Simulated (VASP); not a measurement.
Write the native input for VASP 6.6.1 that does the following.

| Property | Result |
| --- | --- |
| Task | single point |
| Functional | PBE |
| Dispersion | D3(BJ) |
| Potentials or basis | VASP PAW PBE potentials, release 64 (Ta_pv, S, Te) |
| Cutoff | 400 eV |
| k mesh | 6 × 6 × 1 |
| Occupations | gaussian, width 0.1 eV |
| Spin | no spin polarisation |
| Dipole correction | yes |
| Further INCAR settings | ALGO = Normal; EDIFF = 1e-06; NBANDS = 18; NELMDL = -8 |

The structure of TaTeS lies in POSCAR:

```
TaTeS
1.0
    3.7544432000      0.0000000000      0.0000000000
   -1.8772216000      3.2514431883      0.0000000000
    0.0000000000      0.0000000000     32.0000000000
Ta S Te
1 1 1
Direct
    0.0000000000      0.0000000000      0.5000000000
    0.3333333333      0.6666666667      0.5550742671
    0.3333333333      0.6666666667      0.4449257329
```

These files were run (other wordings do the same):

INCAR

```
  PREC = Accurate
  ENCUT = 400
  EDIFF = 1E-6
  ISMEAR = 0
  SIGMA = 0.1
  LREAL = False
  LASPH = True
  NELM = 120
  ALGO = Normal
  ISIF = 2
  LWAVE = False
  LCHARG = True
  LDIPOL = True
  IDIPOL = 3
  DIPOL = 0.5 0.5 0.500
  GGA = PE
  IVDW = 12
  LELF = True
  LVHAR = True
  LVACPOTAV = True
  NBANDS = 18
  GGA_COMPAT = False
  NELMDL = -8
```

KPOINTS

```
Automatic mesh
0
Gamma
  6 6 1
```

Potentials or basis: VASP PAW PBE potentials, release 64 (Ta_pv, S, Te).

The run is started by

```sh
$ cat potpaw_PBE.64/Ta_pv/POTCAR potpaw_PBE.64/S/POTCAR potpaw_PBE.64/Te/POTCAR > POTCAR
$ mpirun -np 1 vasp_std > vasp.out
```

Results of the run:

- Largest force: 3.422 eV/Å
- Band gap on the k mesh: zero (an odd number of electrons rules out a gap without spin polarisation)
- Dispersion energy per atom: -0.276 eV

Caveat: spin-orbit coupling is left out, which moves the levels of the heavy elements; an odd number of electrons without spin polarisation forces a metal; a magnetic or distorted state may lie lower.

It took 37 s on 1 thread of Intel Xeon 8259CL, with other jobs on the host, peak memory 0.34 GiB.
